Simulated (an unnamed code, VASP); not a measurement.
# SrSn2O3: VASP beside the unnamed code

```xyz
6
Lattice="4.6730 0.0000 0.0000 -2.3365 4.0469 0.0000 0.0000 0.0000 5.3319" Properties=species:S:1:pos:R:3 pbc="T T T"
Sr    0.0000    0.0000    0.0000
Sn    0.0000    2.6979    1.9814
Sn    2.3365    1.3490    3.3505
O     0.0000    2.6979    4.0667
O     2.3365    1.3490    1.2652
O     0.0000    0.0000    2.6659
```

Change from the starting cell: species swapped into the Li3PrBi2 type (P-3m1, No. 164).

Alike in both runs: functional PBE; k mesh 6 × 6 × 6; occupations gaussian, width 0.02 eV; no spin polarisation.

The unnamed code relaxed the structure, and its values are those at the end. VASP's run is a single point on that final structure, the one shown.

```csv
,VASP,unnamed code
version,VASP 6.6.1,unnamed code
potentials or method,"VASP PAW PBE potentials, release 64 (Sr_sv, Sn_d, O)","scalar-relativistic, plane waves, PAW"
plane-wave cutoff (eV),520,420
valence electrons in the cell,56,56
```

|  | VASP | unnamed code | unnamed code less VASP |
| --- | --- | --- | --- |
| gap on the k mesh at the Fermi level (eV) | 1.29 | 1.30 | +0.014 |
| least direct gap on the mesh (eV) | 1.29 | 1.30 | +0.014 |
| pressure (GPa) | 0.2 | 0.0 | -0.20 |
| rms of the force components (eV/Å) | 0.027 | 0.001 | -0.0261 |

Time and hardware:

|  | VASP | unnamed code |
| --- | --- | --- |
| wall time | not given | 58 s |
| run on | 1 core | 1 thread |
| processor | virtual AMD Turin | AMD EPYC (Zen 3) |
| launch command | `mpirun -np 1 vasp_std > vasp.out` | `dft run input.yaml --threads 1 --pin off --max-ram 2560MiB --backend cpu --events-out ev --progress --plain --runs-dir out` |

Each run was timed once on a host shared with other jobs, which can slow it. The unnamed code's time covers its whole relaxation, of 5 steps. The unnamed code was a development build.
